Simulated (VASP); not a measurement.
A run of VASP 6.6.1:

INCAR

```
SYSTEM = CdTe
ALGO = Normal ; DIPOL = 0.5 0.5 0.500
EDIFF = 1E-6 ; ENCUT = 400
GGA = PE ; GGA_COMPAT = .False.
IDIPOL = 3 ; ISIF = 2
ISMEAR = 0 ; IVDW = 12
LASPH = .True. ; LCHARG = .True.
LDIPOL = .True. ; LELF = .True.
LREAL = .False. ; LVACPOTAV = .True.
LVHAR = .True. ; LWAVE = .False.
NBANDS = 16 ; NELM = 120
NELMDL = -8 ; PREC = Accurate
SIGMA = 0.05
```

KPOINTS

```
k-points
0
Gamma
  9 9 1
  0 0 0
```

File POSCAR:

```
CdTe
1.0
    4.7856987000      0.0000000000      0.0000000000
   -2.3928493500      4.1445366400      0.0000000000
    0.0000000000      0.0000000000     20.5639999383
Cd Te
1 1
Direct
    0.3333333300      0.6666666700      0.5137132839
    0.6666666700      0.3333333300      0.4862867161
```

Potentials or basis: VASP PAW PBE potentials, release 64 (Cd, Te).

Run with:

```sh
$ cat potpaw_PBE.64/Cd/POTCAR potpaw_PBE.64/Te/POTCAR > POTCAR
$ mpirun -np 1 vasp_std > vasp.out
```

Hardware: 1 thread of Intel Xeon 8259CL (shared host).

Task: Estimate the wall time of this run.

Result: It took 2.9 min on 1 thread of Intel Xeon 8259CL (shared host), peak memory 0.37 GiB. Counts: scf iterations 24, k points 12.
